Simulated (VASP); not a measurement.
# Pd16I in VASP: relaxation of the atoms with LDA

Aim: the relaxation of the atoms of Pd16I with LDA.

Program: VASP 6.6.1. These are calculated values, not measurements. Logs are shortened: lines on timing, memory, paths and dates and some standing lists are left out, and cuts for length are marked.

### Step 1. The cell of the first run

The cell holds a slab with vacuum, 17 atoms: a = 7.780 Å, b = 5.501 Å, c = 17.126 Å, α = 90.00°, β = 90.00°, γ = 90.00°.

### Step 2. Relaxation of the atoms, LDA

INCAR reads:

```
SYSTEM = Pd16I
ALGO     = Normal         ! electronic algorithm
EDIFF    = 1E-6           ! SCF threshold, eV
EDIFFG   = -0.03          ! ionic threshold
ENCUT    = 520            ! plane-wave cutoff, eV
IBRION   = 2              ! ionic algorithm
ISIF     = 2              ! what is computed and relaxed
ISMEAR   = 0              ! smearing method
LASPH    = .True.         ! aspherical terms in the spheres
LCHARG   = .False.        ! write CHGCAR
LREAL    = Auto         
LUSENCCL = .False.      
LWAVE    = .False.        ! write WAVECAR
NELM     = 80             ! most SCF steps
NSW      = 80             ! ionic steps
PREC     = Accurate       ! precision mode
SIGMA    = 0.15           ! smearing width, eV
```

KPOINTS reads:

```
k-points
0
Gamma
  2 3 1
  0 0 0
```

POSCAR reads:

```
Pd16I
1.0
    7.7800000000      0.0000000000      0.0000000000
    0.0000000000      5.5012910000      0.0000000000
    0.0000000000      0.0000000000     17.1259680000
Pd I
16 1
Selective dynamics
Direct
    0.2500000000      0.2500000000      0.0583909000  F F F
    0.7500000000      0.2500000000      0.0583909000  F F F
    0.2500000000      0.7500000000      0.0583909000  F F F
    0.7500000000      0.7500000000      0.0583909000  F F F
    0.0000000000      0.0000000000      0.1386971000  T T T
    0.5000000000      0.0000000000      0.1386971000  T T T
    0.0000000000      0.5000000000      0.1386971000  T T T
    0.5000000000      0.5000000000      0.1386971000  T T T
    0.2500000000      0.2500000000      0.2190034000  T T T
    0.7500000000      0.2500000000      0.2190034000  T T T
    0.2500000000      0.7500000000      0.2190034000  T T T
    0.7500000000      0.7500000000      0.2190034000  T T T
    0.0000000000      0.0000000000      0.2993097000  T T T
    0.5000000000      0.0000000000      0.2993097000  T T T
    0.0000000000      0.5000000000      0.2993097000  T T T
    0.5000000000      0.5000000000      0.2993097000  T T T
    0.1396813000      0.1785570000      0.4423673000  T T T
```

Potentials or basis: VASP PAW LDA potentials, release 64 (Pd, I).

Command:

```
cat potpaw_LDA.64/Pd/POTCAR potpaw_LDA.64/I/POTCAR > POTCAR
mpirun -np 1 vasp_std > vasp.out
```

OUTCAR:

```text
SYSTEM = Pd16I
   EDIFF = 1E-6
   EDIFFG = -0.03
   ENCUT = 520
   IBRION = 2
   ISIF = 2
   ISMEAR = 0
   LASPH = .True.
   LREAL = Auto
   NELM = 80
   NSW = 80
   PREC = Accurate

 ion  position               nearest neighbor table
   1  0.250  0.250  0.058-   9 2.75   6 2.75   7 2.75   8 2.75   5 2.75   3 2.75   3 2.75
   2  0.750  0.250  0.058-  10 2.75   6 2.75   7 2.75   8 2.75   5 2.75   4 2.75   4 2.75
   3  0.250  0.750  0.058-  11 2.75   6 2.75   7 2.75   8 2.75   5 2.75   1 2.75   1 2.75
   4  0.750  0.750  0.058-  12 2.75   6 2.75   7 2.75   8 2.75   5 2.75   2 2.75   2 2.75
   5  0.000  0.000  0.139-   1 2.75   2 2.75   3 2.75   4 2.75   7 2.75   7 2.75  10 2.75  11 2.75
                            12 2.75   9 2.75  13 2.75
   6  0.500  0.000  0.139-   1 2.75   2 2.75   3 2.75   4 2.75   8 2.75   8 2.75  10 2.75  11 2.75
                            12 2.75   9 2.75  14 2.75
   7  0.000  0.500  0.139-   1 2.75   2 2.75   3 2.75   4 2.75   5 2.75   5 2.75  10 2.75  11 2.75
                            12 2.75   9 2.75  15 2.75
   8  0.500  0.500  0.139-   1 2.75   2 2.75   3 2.75   4 2.75   6 2.75   6 2.75  10 2.75  11 2.75
                            12 2.75   9 2.75  16 2.75
   9  0.250  0.250  0.219-   1 2.75  11 2.75  11 2.75   7 2.75   8 2.75   5 2.75   6 2.75  14 2.75
                            15 2.75  16 2.75  13 2.75
  10  0.750  0.250  0.219-   2 2.75  12 2.75  12 2.75   7 2.75   8 2.75   5 2.75   6 2.75  14 2.75
                            15 2.75  16 2.75  13 2.75
  11  0.250  0.750  0.219-   3 2.75   9 2.75   9 2.75   7 2.75   8 2.75   5 2.75   6 2.75  14 2.75
[... 5 lines left out ...]
  14  0.500  0.000  0.299-  16 2.75  16 2.75  11 2.75  12 2.75   9 2.75  10 2.75   6 2.75
  15  0.000  0.500  0.299-  13 2.75  13 2.75  11 2.75  12 2.75   9 2.75  10 2.75   7 2.75  17 3.21

  16  0.500  0.500  0.299-  14 2.75  14 2.75  11 2.75  12 2.75   9 2.75  10 2.75   8 2.75
  17  0.140  0.179  0.442-  13 2.85  15 3.21

  LATTYP: Found a simple orthorhombic cell.
 ALAT       =     5.5012910000
 B/A-ratio  =     1.4142135001
 C/A-ratio  =     3.1130816385

  Lattice vectors:

 A1 = (   0.0000000000,  -5.5012910000,   0.0000000000)
 A2 = (   7.7800000000,   0.0000000000,   0.0000000000)
 A3 = (   0.0000000000,   0.0000000000,  17.1259680000)

Analysis of symmetry for initial positions (statically):
=====================================================================
 Subroutine PRICEL returns:
 Original cell was already a primitive cell.

 Routine SETGRP: Setting up the symmetry group for a
 simple orthorhombic supercell.

 Subroutine GETGRP returns: Found  1 space group operations
 (whereof  1 operations were pure point group operations)
 out of a pool of  8 trial point group operations.

The static configuration has the point symmetry C_1 .

Analysis of symmetry for dynamics (positions and initial velocities):
=====================================================================
 Subroutine PRICEL returns:
 Original cell was already a primitive cell.

 Routine SETGRP: Setting up the symmetry group for a
 simple orthorhombic supercell.

 Subroutine GETGRP returns: Found  1 space group operations
 (whereof  1 operations were pure point group operations)
 out of a pool of  8 trial point group operations.

The dynamic configuration has the point symmetry C_1 .

Analysis of constrained symmetry for selective dynamics:
=====================================================================
 Subroutine PRICEL returns:
 Original cell was already a primitive cell.

 Routine SETGRP: Setting up the symmetry group for a
 simple orthorhombic supercell.

 Subroutine GETGRP returns: Found  1 space group operations
 (whereof  1 operations were pure point group operations)
 out of a pool of  8 trial point group operations.

The constrained configuration has the point symmetry C_1 .

 Subroutine INISYM returns: Found  1 space group operations
 (whereof  1 operations are pure point group operations),
 and found     1 'primitive' translations

----------------------------------------------------------------------------------------

                                     Primitive cell

  volume of cell :     732.9922

  direct lattice vectors                    reciprocal lattice vectors
     7.780000000  0.000000000  0.000000000     0.128534704  0.000000000  0.000000000
     0.000000000  5.501291000  0.000000000     0.000000000  0.181775514  0.000000000
     0.000000000  0.000000000 17.125968000     0.000000000  0.000000000  0.058390860

[... 79 lines left out ...]
   ions per type =              16   1
   NGX,Y,Z   is equivalent  to a cutoff of  12.82, 12.69, 12.43 a.u.
   NGXF,Y,Z  is equivalent  to a cutoff of  25.64, 25.38, 24.85 a.u.
 SYSTEM =  Pd16I
   PREC   = accura    normal or accurate (medium, high low for compatibility)
   ISTART =      0    job   : 0-new  1-cont  2-samecut
   ICHARG =      2    charge: 1-file 2-atom 10-const
   ISPIN  =      1    spin polarized calculation?
   LNONCOLLINEAR =      F non collinear calculations
   LSORBIT =      F    spin-orbit coupling
   LASPH  =      T    aspherical Exc in radial PAW
   ENCUT  =  520.0 eV  38.22 Ry    6.18 a.u.  14.47 10.23 31.84*2*pi/ulx,y,z
   NELM   =     80;   NELMIN=  2; NELMDL= -5     # of ELM steps
   EDIFF  = 0.1E-05   stopping-criterion for ELM
   LREAL  =      T    real-space projection
   EDIFFG = -.3E-01   stopping-criterion for IOM
   NSW    =     80    number of steps for IOM
   IBRION =      2    ionic relax: 0-MD 1-quasi-New 2-CG
   NFREE  =      1    steps in history (QN), initial steepest desc. (CG)
   ISIF   =      2    stress and relaxation
   ISYM   =      2    0-nonsym 1-usesym 2-fastsym
   POTIM  = 0.5000    time-step for ionic-motion
   TEBEG  =    0.0;   TEEND  =   0.0 temperature during run
   PSTRESS=    0.0 pullay stress
   NELECT =     167.0000    total number of electrons
   NUPDOWN=      -1.0000    fix difference up-down
   EMIN   =  10.00;   EMAX   =-10.00  energy-range for DOS
   EFERMI =   0.00;   METHOD = LEGACY
   ISMEAR =     0;   SIGMA  =   0.15  broadening in eV -4-tet -1-fermi 0-gaus
   EFERMI_NEDOS =   21; number of points for ismear=-14 and -15
   IALGO  =     38    algorithm
   IMIX   =      4    mixing-type and parameters
     AMIX     =   0.40;   BMIX     =  1.00
     AMIX_MAG =   1.60;   BMIX_MAG =  1.00
  volume/ion in A,a.u.               =      43.12       290.97
  Fermi-wavevector in a.u.,A,eV,Ry     =   0.999878  1.889496 13.602519  0.999757
  Thomas-Fermi vector in A             =   2.132198
   LORBIT       =      0    0 simple, 1 ext, 2 COOP (PROOUT), +10 PAW based schemes
   GGA     = CA    functional components
   LHFCALC =     F    Hartree Fock is set to
   AEXX    =    0.0000 exact exchange contribution
   IVDW    =     0    specifies the selected vdW correction
   LEPSILON=     F    determine dielectric tensor
   LRPA    =     F    only Hartree local field effects (RPA)
 conjugate gradient relaxation of ions
 non-spin polarized calculation
 Gauss-broadening in eV      SIGMA  =   0.15
  energy-cutoff  :      520.00
  volume of cell :      732.99
 maximum number of plane-waves:     19755
 NGX is ok and might be reduce to    60

--------------------------------------- Ionic step        1  -------------------------------------------

 number of electron     167.0000070 magnetization

 Free energy of the ion-electron system (eV)
  ---------------------------------------------------
  ext. energy  EPLUGINS =         0.00000000
  ---------------------------------------------------
  free energy    TOTEN  =       -94.55246051 eV

  energy without entropy =      -94.11343751  energy(sigma->0) =      -94.33294901

------------------------ aborting loop because EDIFF is reached ----------------------------------------

  FORCE on cell =-STRESS in cart. coord.  units (eV):
  Direction    XX          YY          ZZ          XY          YZ          ZX
  --------------------------------------------------------------------------------------
  -------------------------------------------------------------------------------------
  Total      -26.1929881    -28.4542383    -17.5584354      0.0623467      0.0057898     -1.2998662
  in kB      -57.2527411    -62.1953912    -38.3793002      0.1362777      0.0126555     -2.8412528
  external PRESSURE =     -52.6091442 kB  Pullay stress =       0.0000000 kB
[... 134 lines left out ...]
  FREE ENERGIE OF THE ION-ELECTRON SYSTEM (eV)
  ---------------------------------------------------
  free  energy   TOTEN  =       -95.1651225738 eV

  energy  without entropy=      -94.7691321363  energy(sigma->0) =      -94.96712736

 E-fermi :  -0.0175     XC(G=0):  -5.9550

 val. band max:       -0.0379866729   @ k =   0.5000   0.3333   0.0000
 cond. band min:      -0.0157303881   @ k =   0.0000   0.0000   0.0000
 fundamental gap:      0.0222562848
 Fermi energy:        -0.0174529932

 k-point     1 :       0.0000    0.0000    0.0000
  band No.  band energies     occupation
      1     -12.8922      2.00000
      2      -6.1656      2.00000
      3      -5.0338      2.00000
      4      -4.9199      2.00000
      5      -4.8821      2.00000
      6      -4.8630      2.00000
[... 381 lines left out ...]
     94       3.1174      0.00000
     95       3.4919      0.00000
 [bands above 95 left out]

[... ionic steps 4 to 39 ...]

--------------------------------------- Ionic step       40  -------------------------------------------

 number of electron     167.0000025 magnetization

------------------------ aborting loop because EDIFF is reached ----------------------------------------
[... 97 lines left out ...]
--------------------------------------- Ionic step       42  -------------------------------------------

 number of electron     167.0000035 magnetization

 Free energy of the ion-electron system (eV)
  ---------------------------------------------------
  ext. energy  EPLUGINS =         0.00000000
  ---------------------------------------------------
  free energy    TOTEN  =       -96.58735278 eV

  energy without entropy =      -96.17529231  energy(sigma->0) =      -96.38132255

 E-fermi :   0.1153     XC(G=0):  -5.7692

 val. band max:        0.1031846742   @ k =   0.0000   0.0000   0.0000
 cond. band min:       0.1212520850   @ k =   0.0000   0.0000   0.0000
 fundamental gap:      0.0180674108
 Fermi energy:         0.1152850518

 k-point     1 :       0.0000    0.0000    0.0000
  band No.  band energies     occupation
      1     -14.1877      2.00000
      2      -6.2450      2.00000
      3      -5.8268      2.00000
      4      -5.3703      2.00000
      5      -5.2507      2.00000
      6      -4.9655      2.00000
[... 381 lines left out ...]
     94       3.0560      0.00000
     95       3.4781      0.00000
 [bands above 95 left out]

------------------------ aborting loop because EDIFF is reached ----------------------------------------

  FORCE on cell =-STRESS in cart. coord.  units (eV):
  Direction    XX          YY          ZZ          XY          YZ          ZX
  --------------------------------------------------------------------------------------
  -------------------------------------------------------------------------------------
  Total      -13.5485345    -17.9393515     -0.1424505      0.0070748      0.0608024      0.1284086
  in kB      -29.6144425    -39.2119083     -0.3113689      0.0154642      0.1329020      0.2806760
  external PRESSURE =     -23.0459066 kB  Pullay stress =       0.0000000 kB
[... 32 lines left out ...]
  FREE ENERGIE OF THE ION-ELECTRON SYSTEM (eV)
  ---------------------------------------------------
  free  energy   TOTEN  =       -96.5873527848 eV

  energy  without entropy=      -96.1752923077  energy(sigma->0) =      -96.38132255

 reached required accuracy - stopping structural energy minimisation
```

Run time: 64 min. Hardware: 1 × NVIDIA H100 80GB with 1 thread of Intel Xeon Platinum 8481C at 2.70GHz (Sapphire Rapids), shared host; peak memory 1.6 GiB.

Results:

```
Free energy               : -96.5874 eV
Energy gained by relaxing : 119.7 meV/atom
Ionic steps               : 42
Band gap on the k mesh    : zero (an odd number of electrons rules out a gap without spin polarisation)
```

Step by step:
```tsv
step	energy change (eV)	largest force on free atoms (eV/Å)	pressure (GPa)
1	0.0000	2.1007	-5.26
3	-0.6127	2.5456	-4.20
5	-0.6423	1.6231	-4.47
7	-1.0802	0.7754	-3.30
9	-1.2314	0.8252	-2.75
11	-1.3428	0.4439	-2.61
13	-1.4041	0.4506	-2.42
15	-1.5116	0.6648	-2.03
17	-1.6766	0.7275	-1.78
19	-1.7240	0.6177	-1.63
21	-1.7398	0.6663	-1.50
23	-1.8249	0.8498	-1.38
25	-1.8983	0.4653	-1.62
27	-1.9767	0.3068	-1.90
29	-2.0105	0.1485	-2.10
31	-2.0212	0.1133	-2.20
33	-2.0264	0.0747	-2.30
35	-2.0298	0.0506	-2.35
37	-2.0312	0.0648	-2.36
39	-2.0330	0.0479	-2.32
41	-2.0343	0.0530	-2.32
42	-2.0349	0.0198	-2.30
```

Final structure:
```
Pd I
1.0
     7.78000    0.00000    0.00000
     0.00000    5.50129    0.00000
     0.00000    0.00000   17.12597
Pd I
16 1
Cartesian
  1.9450 1.3753 1.0000
  5.8350 1.3753 1.0000
  1.9450 4.1260 1.0000
  5.8350 4.1260 1.0000
  7.7500 5.4913 2.1798
  3.9148 5.4908 2.1784
  7.7531 2.7541 2.1776
  3.9127 2.7542 2.1770
  1.9405 1.3628 3.5247
  5.8256 1.3589 3.6624
  1.9383 4.1140 3.6119
  5.8262 4.1061 3.6904
  7.7734 5.4630 4.9056
  3.8799 5.4629 4.9103
  7.7758 2.7468 4.9075
  3.8752 2.7479 4.9100
  1.9355 1.3415 6.1399
```

Caveat: the k points lie up to 0.40 Å⁻¹ apart, too coarse for converged energies and pressures of a metal; there is no dipole correction, which matters where the two faces differ; spin-orbit coupling is left out, which moves the levels of the heavy elements.
